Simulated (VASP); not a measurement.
A run of VASP 6.6.1:

INCAR

```
PREC     = Accurate       # precision mode
ENCUT    = 520            # plane-wave cutoff, eV
EDIFF    = 1E-6           # SCF threshold, eV
ISMEAR   = -1             # smearing method
SIGMA    = 0.08           # smearing width, eV
LREAL    = False          # projectors in reciprocal space
LASPH    = True           # aspherical terms in the spheres
NELM     = 80             # most SCF steps
ALGO     = Normal         # electronic algorithm
ISIF     = 2              # what is computed and relaxed
LWAVE    = False          # write WAVECAR
LCHARG   = True           # write CHGCAR
GGA      = PE             # functional
LELF     = True           # ELF
LVHAR    = True         
NBANDS   = 33             # bands
```

The input KPOINTS:

```
regular mesh
0
Gamma
  13 13 1
```

The input POSCAR:

```
TaN
1.0
    3.1233934549      0.0000000000      0.0000000000
    0.0000000000      3.1233934549      0.0000000000
    0.0000000000      0.0000000000     20.4171000000
Ta N
3 3
Direct
    0.2500000000      0.2500000000      0.3972404933
    0.7500000000      0.7500000000      0.5000000003
    0.2500000000      0.2500000000      0.6027595063
    0.7500000000      0.7500000000      0.3844025642
    0.2500000000      0.2500000000      0.4999999991
    0.7500000000      0.7500000000      0.6155974368
```

Potentials or basis: VASP PAW PBE potentials, release 64 (Ta_pv, N).

Command:

```sh
$ cat potpaw_PBE.64/Ta_pv/POTCAR potpaw_PBE.64/N/POTCAR > POTCAR
$ mpirun -np 1 vasp_std > vasp.out
```

Hardware: 1 thread of AMD EPYC 7R13 Processor (Zen 3) (shared host).

Task: How long does it take, and how much memory?

Result: Run time: 4.5 min on 1 thread of AMD EPYC 7R13 Processor (Zen 3) (shared host), peak memory 0.34 GiB. Counts: scf iterations 23, k points 28.
